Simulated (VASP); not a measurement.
# As3Se (Cmmm) in VASP: single point with PBE

Aim: the single point of As3Se with PBE.

All numbers are computed with VASP 6.6.1; they aren't measurements. Logs are shortened: lines on timing, memory, paths and dates and some standing lists are left out, and cuts for length are marked.

### 1 The cell of the first run

The structure is orthorhombic, space group Cmmm (No. 65). Conventional cell: a = 3.439 Å, b = 4.991 Å, c = 9.145 Å, α = 90.00°, β = 90.00°, γ = 90.00°. Within 3.7 Å of As (site symmetry mm2) lie 10 As at 2.80 to 3.44 Å and 4 Se at 2.92 to 3.44 Å. Within 3.7 Å of As (site symmetry mmm) lie 14 As at 2.80 to 3.44 Å. Within 3.8 Å of Se (site symmetry mmm) lie 8 As at 2.92 to 3.44 Å and 6 Se at 3.03 to 3.44 Å.

The cell was generated, and may not be a known phase.

### 2 Single point, PBE

INCAR

```
SYSTEM = As3Se
  PREC = Accurate
  ENCUT = 500
  EDIFF = 1E-6
  ISMEAR = 0
  SIGMA = 0.2
  LREAL = .False.
  LASPH = .True.
  NELM = 120
  ALGO = Normal
  ISIF = 2
  LWAVE = .False.
  LCHARG = .False.
  GGA = PE
  NBANDS = 18
  GGA_COMPAT = .False.
```

KPOINTS

```
Automatic mesh
0
Gamma
  7 7 2
  0 0 0
```

POSCAR

```
As3Se
1.0
    1.7195500994     -2.4955045612      0.0000000000
    1.7195500994      2.4955045612      0.0000000000
    0.0000000000      0.0000000000      9.1445160053
As Se
3 1
Direct
    0.5000000000      0.5000000000      0.7416833618
    0.0000000000      0.0000000000      0.5000000000
    0.5000000000      0.5000000000      0.2583166382
    0.0000000000      0.0000000000      0.0000000000
```

Potentials or basis: VASP PAW PBE potentials, release 64 (As, Se).

Command:

```
> cat potpaw_PBE.64/As/POTCAR potpaw_PBE.64/Se/POTCAR > POTCAR
> mpirun -np 1 vasp_std > vasp.out
```

OUTCAR:

```text
SYSTEM = As3Se
   PREC = Accurate
   ENCUT = 500
   EDIFF = 1E-6
   ISMEAR = 0
   LREAL = .False.
   LASPH = .True.
   NELM = 120
   ISIF = 2
   GGA = PE

 ion  position               nearest neighbor table
   1  0.500  0.500  0.742-   2 2.80   2 2.80
   2  0.000  0.000  0.500-   1 2.80   3 2.80   1 2.80   3 2.80
   3  0.500  0.500  0.258-   2 2.80   2 2.80
   4  0.000  0.000  0.000-

  LATTYP: Found a base centered orthorhombic cell.
 ALAT       =     3.4391001988
 B/A-ratio  =     1.4512543497
 C/A-ratio  =     2.6589850475

  Lattice vectors:

 A1 = (   1.7195500994,  -2.4955045612,   0.0000000000)
 A2 = (   1.7195500994,   2.4955045612,   0.0000000000)
 A3 = (   0.0000000000,   0.0000000000,   9.1445160053)

Analysis of symmetry for initial positions (statically):
=====================================================================
 Subroutine PRICEL returns:
 Original cell was already a primitive cell.

 Routine SETGRP: Setting up the symmetry group for a
 base centered orthorhombic supercell.

 Subroutine GETGRP returns: Found  8 space group operations
 (whereof  8 operations were pure point group operations)
 out of a pool of  8 trial point group operations.

The static configuration has the point symmetry D_2h.

Analysis of symmetry for dynamics (positions and initial velocities):
=====================================================================
 Subroutine PRICEL returns:
 Original cell was already a primitive cell.

 Routine SETGRP: Setting up the symmetry group for a
 base centered orthorhombic supercell.

 Subroutine GETGRP returns: Found  8 space group operations
 (whereof  8 operations were pure point group operations)
 out of a pool of  8 trial point group operations.

The dynamic configuration has the point symmetry D_2h.

 Subroutine INISYM returns: Found  8 space group operations
 (whereof  8 operations are pure point group operations),
 and found     1 'primitive' translations

----------------------------------------------------------------------------------------

                                     Primitive cell

  volume of cell :      78.4809

  direct lattice vectors                    reciprocal lattice vectors
     1.719550099 -2.495504561  0.000000000     0.290773732 -0.200360283  0.000000000
     1.719550099  2.495504561  0.000000000     0.290773732  0.200360283  0.000000000
     0.000000000  0.000000000  9.144516005     0.000000000  0.000000000  0.109355159

  length of vectors
     3.030576770  3.030576770  9.144516005     0.353119819  0.353119819  0.109355159

  position of ions in fractional coordinates (direct lattice)
     0.500000000  0.500000000  0.741683362
     0.000000000  0.000000000  0.500000000
     0.500000000  0.500000000  0.258316638
     0.000000000  0.000000000  0.000000000

  ion indices of the primitive-cell ions
   primitive index   ion index
                 1           1
                 2           2
                 3           3
                 4           4

----------------------------------------------------------------------------------------

 KPOINTS: Automatic mesh

Automatic generation of k-mesh.
 Grid dimensions read from file:
 generate k-points for:    7    7    2

 Generating k-lattice:

  Cartesian coordinates                     Fractional coordinates (reciprocal lattice)
     0.041539105 -0.028622898  0.000000000     0.142857143  0.000000000  0.000000000
     0.041539105  0.028622898  0.000000000     0.000000000  0.142857143  0.000000000
     0.000000000  0.000000000  0.054677579     0.000000000  0.000000000  0.500000000

  Length of vectors
     0.050445688  0.050445688  0.054677579

  Shift w.r.t. Gamma in fractional coordinates (k-lattice)
     0.000000000  0.000000000  0.000000000

 Subroutine IBZKPT returns following result:
 ===========================================

 Found     32 irreducible k-points:

 Following reciprocal coordinates:
            Coordinates               Weight
  0.000000  0.000000  0.000000      1.000000
  0.142857  0.000000  0.000000      4.000000
  0.285714 -0.000000  0.000000      4.000000
  0.428571 -0.000000  0.000000      4.000000
  0.142857  0.142857  0.000000      2.000000
  0.285714  0.142857  0.000000      4.000000
[... 16 lines left out ...]
  0.428571  0.142857  0.500000      4.000000
 -0.428571  0.142857  0.500000      4.000000
 [... further k-points ...]
   k-points           NKPTS =     32   k-points in BZ     NKDIM =     32   number of bands    NBANDS=     18
   number of dos      NEDOS =    301   number of ions     NIONS =      4
   total plane-waves  NPLWV =  40320
   dimension x,y,z NGX =    24 NGY =   24 NGZ =   70
   dimension x,y,z NGXF=    48 NGYF=   48 NGZF=  140
   ions per type =               3   1
   NGX,Y,Z   is equivalent  to a cutoff of  13.17, 13.17, 12.73 a.u.
   NGXF,Y,Z  is equivalent  to a cutoff of  26.33, 26.33, 25.45 a.u.
 SYSTEM =  As3Se
   PREC   = accura    normal or accurate (medium, high low for compatibility)
   ISTART =      0    job   : 0-new  1-cont  2-samecut
   ICHARG =      2    charge: 1-file 2-atom 10-const
   ISPIN  =      1    spin polarized calculation?
   LNONCOLLINEAR =      F non collinear calculations
   LSORBIT =      F    spin-orbit coupling
   LASPH  =      T    aspherical Exc in radial PAW
   ENCUT  =  500.0 eV  36.75 Ry    6.06 a.u.   5.53  5.53 16.67*2*pi/ulx,y,z
   NELM   =    120;   NELMIN=  2; NELMDL= -5     # of ELM steps
   EDIFF  = 0.1E-05   stopping-criterion for ELM
   LREAL  =      F    real-space projection
   EDIFFG = 0.1E-04   stopping-criterion for IOM
   NSW    =      0    number of steps for IOM
   IBRION =     -1    ionic relax: 0-MD 1-quasi-New 2-CG
   NFREE  =      0    steps in history (QN), initial steepest desc. (CG)
   ISIF   =      2    stress and relaxation
   ISYM   =      2    0-nonsym 1-usesym 2-fastsym
   POTIM  = 0.5000    time-step for ionic-motion
   TEBEG  =    0.0;   TEEND  =   0.0 temperature during run
   PSTRESS=    0.0 pullay stress
   NELECT =      21.0000    total number of electrons
   NUPDOWN=      -1.0000    fix difference up-down
   EMIN   =  10.00;   EMAX   =-10.00  energy-range for DOS
   EFERMI =   0.00;   METHOD = LEGACY
   ISMEAR =     0;   SIGMA  =   0.20  broadening in eV -4-tet -1-fermi 0-gaus
   EFERMI_NEDOS =   21; number of points for ismear=-14 and -15
   IALGO  =     38    algorithm
   IMIX   =      4    mixing-type and parameters
     AMIX     =   0.40;   BMIX     =  1.00
     AMIX_MAG =   1.60;   BMIX_MAG =  1.00
  volume/ion in A,a.u.               =      19.62       132.40
  Fermi-wavevector in a.u.,A,eV,Ry     =   1.054937  1.993542 15.141823  1.112893
  Thomas-Fermi vector in A             =   2.190116
   LORBIT       =      0    0 simple, 1 ext, 2 COOP (PROOUT), +10 PAW based schemes
   GGA     = PE    functional components
   LHFCALC =     F    Hartree Fock is set to
   AEXX    =    0.0000 exact exchange contribution
   IVDW    =     0    specifies the selected vdW correction
   LEPSILON=     F    determine dielectric tensor
   LRPA    =     F    only Hartree local field effects (RPA)
 non-spin polarized calculation
 Gauss-broadening in eV      SIGMA  =   0.20
  energy-cutoff  :      500.00
  volume of cell :       78.48
 maximum number of plane-waves:      2013
 NGX is ok and might be reduce to    24

 number of electron      20.9999998 magnetization

 Free energy of the ion-electron system (eV)
  ---------------------------------------------------
  ext. energy  EPLUGINS =         0.00000000
  ---------------------------------------------------
  free energy    TOTEN  =       -15.66721490 eV

  energy without entropy =      -15.61797617  energy(sigma->0) =      -15.64259554

 E-fermi :   5.9271     XC(G=0): -10.6610

 val. band max:        5.9196282035   @ k =   0.2857   0.1429   0.5000
 cond. band min:       5.9330640953   @ k =  -0.2857   0.2857   0.0000
 fundamental gap:      0.0134358918
 Fermi energy:         5.9271319294

 k-point     1 :       0.0000    0.0000    0.0000
  band No.  band energies     occupation
      1      -9.3911      2.00000
      2      -7.9743      2.00000
      3      -7.0808      2.00000
      4      -3.8262      2.00000
      5      -0.1692      2.00000
      6       5.6750      1.92537
[... 10 lines left out ...]
     17      12.6114      0.00000
     18      14.0715      0.00000

 k-point     2 :       0.1429    0.0000    0.0000
  band No.  band energies     occupation
      1      -9.0729      2.00000
      2      -7.6541      2.00000
      3      -6.7457      2.00000
      4      -3.6301      2.00000
      5       0.1921      2.00000
      6       4.7338      2.00000
[... 10 lines left out ...]
     17      13.9262      0.00000
     18      15.2354      0.00000

 k-point     3 :       0.2857   -0.0000    0.0000
  band No.  band energies     occupation
      1      -8.1745      2.00000
      2      -6.7374      2.00000
      3      -5.7860      2.00000
      4      -3.3342      2.00000
      5       1.2537      2.00000
      6       2.1099      2.00000
[... 10 lines left out ...]
     17      14.0519      0.00000
     18      14.2712      0.00000

 k-point     4 :       0.4286   -0.0000    0.0000
  band No.  band energies     occupation
      1      -7.0504      2.00000
      2      -5.4165      2.00000
      3      -4.5221      2.00000
      4      -3.9919      2.00000
      5      -0.1094      2.00000
      6       0.0962      2.00000
[... 375 lines left out ...]
      4      -3.5935      2.00000
      5       0.8301      2.00000
      6       0.8660      2.00000
[... 10 lines left out ...]
     17      15.0799      0.00000
     18      15.1742      0.00000

 k-point    23 :       0.4286    0.1429    0.5000
  band No.  band energies     occupation
      1      -6.6440      2.00000
      2      -4.5546      2.00000
      3      -4.2531      2.00000
      4      -4.2482      2.00000
      5       0.5447      2.00000
      6       0.8621      2.00000
[... 10 lines left out ...]
     17      14.4371      0.00000
     18      14.4634      0.00000

 k-point    24 :      -0.4286    0.1429    0.5000
  band No.  band energies     occupation
      1      -7.1615      2.00000
      2      -5.9145      2.00000
      3      -4.3136      2.00000
      4      -3.3237      2.00000
      5       0.5321      2.00000
      6       0.5774      2.00000
[... 10 lines left out ...]
     17      14.2093      0.00000
     18      14.2326      0.00000

 [... further k-points ...]

------------------------ aborting loop because EDIFF is reached ----------------------------------------

  FORCE on cell =-STRESS in cart. coord.  units (eV):
  Direction    XX          YY          ZZ          XY          YZ          ZX
  --------------------------------------------------------------------------------------
  -------------------------------------------------------------------------------------
  Total       -0.2702979      0.1497207     -0.3025449      0.0000000      0.0000000      0.0000000
  in kB       -5.5180973      3.0565288     -6.1764160      0.0000000      0.0000000      0.0000000
  external PRESSURE =      -2.8793282 kB  Pullay stress =       0.0000000 kB

 VOLUME and BASIS-vectors are now :
 -----------------------------------------------------------------------------
  energy-cutoff  :      500.00
  volume of cell :       78.48
      direct lattice vectors                 reciprocal lattice vectors
     1.719550099 -2.495504561  0.000000000     0.290773732 -0.200360283  0.000000000
     1.719550099  2.495504561  0.000000000     0.290773732  0.200360283  0.000000000
     0.000000000  0.000000000  9.144516005     0.000000000  0.000000000  0.109355159

 POSITION                                       TOTAL-FORCE (eV/Angst)
 -----------------------------------------------------------------------------------
      1.71955      0.00000      6.78234         0.000000     -0.000000      0.020302
      0.00000      0.00000      4.57226        -0.000000     -0.000000      0.000000
      1.71955      0.00000      2.36218        -0.000000     -0.000000     -0.020302
      0.00000      0.00000      0.00000         0.000000      0.000000      0.000000
 -----------------------------------------------------------------------------------
    total drift:                               -0.000000     -0.000000     -0.000000

  FREE ENERGIE OF THE ION-ELECTRON SYSTEM (eV)
  ---------------------------------------------------
  free  energy   TOTEN  =       -15.6672149029 eV

  energy  without entropy=      -15.6179761714  energy(sigma->0) =      -15.64259554
```

Run time: 59 s. Hardware: 1 thread of Intel Xeon 8481C, shared host; peak memory 0.2 GiB.

What came out:

| Item | Value |
| --- | --- |
| Free energy | -15.6672 eV |
| Pressure | -0.3 GPa |
| Largest force | 0.020 eV/Å |
| Band gap on the k mesh | zero (an odd number of electrons rules out a gap without spin polarisation) |

Forces in eV/Å, atoms in the order of the input:
```
As   0.000  0.000  0.020
As   0.000  0.000  0.000
As   0.000  0.000 -0.020
Se   0.000  0.000  0.000
```

Caveat: an odd number of electrons without spin polarisation forces a metal; a magnetic or distorted state may lie lower.
